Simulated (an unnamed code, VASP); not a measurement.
# One calculation of TePb4Se3, two programs

```xyz
8
Lattice="4.4143 0.0000 0.0000 0.0000 4.4143 0.0000 0.0000 0.0000 12.4857" Properties=species:S:1:pos:R:3 pbc="T T T"
Te    0.0000    0.0000    0.0000
Pb    0.0000    0.0000    9.3642
Pb    2.2072    2.2072    0.0000
Pb    0.0000    0.0000    3.1214
Pb    2.2072    2.2072    6.2428
Se    2.2072    2.2072    3.1214
Se    0.0000    0.0000    6.2428
Se    2.2072    2.2072    9.3642
```

Alike in both runs: task relaxation of cell and atoms; functional PBE; k mesh 4 × 4 × 2; occupations gaussian, width 0.1 eV; no spin polarisation.

|  | VASP | unnamed code |
| --- | --- | --- |
| version | VASP 6.6.1 | unnamed code |
| potentials or method | VASP PAW PBE potentials, release 64 (Te, Pb_d, Se) | scalar-relativistic, plane waves, PAW |
| plane-wave cutoff (eV) | 600 | 420 |
| valence electrons in the cell | 80 | 120 |

```tsv
	VASP	unnamed code	unnamed code less VASP
gap on the k mesh at the Fermi level, each at its own relaxed structure (eV)	0.27	0.27	+0.002
relaxed volume (Å³/atom)	31.51	31.58	+0.067
relaxed length of the cell vector where the two differ most in proportion (Å)	12.624	12.634	+0.0100
```

VASP's potentials hold 80 valence electrons a cell and the unnamed code's 120, so a difference there can come from the potentials and not from the codes.

Spin-orbit coupling is off throughout.

How long it took:

- unnamed code: 128 s of wall time on 1 thread of an Intel Xeon at 2.5 GHz (Skylake/Cascade Lake), started by `dft run input.yaml --threads 1 --pin off --max-ram 2560MiB --backend cpu --events-out ev --progress --plain --runs-dir out`.

Each time is that of a single run on a host shared with other jobs, which can slow it. The unnamed code's time covers its whole relaxation, of 4 steps. The unnamed code was a development build.
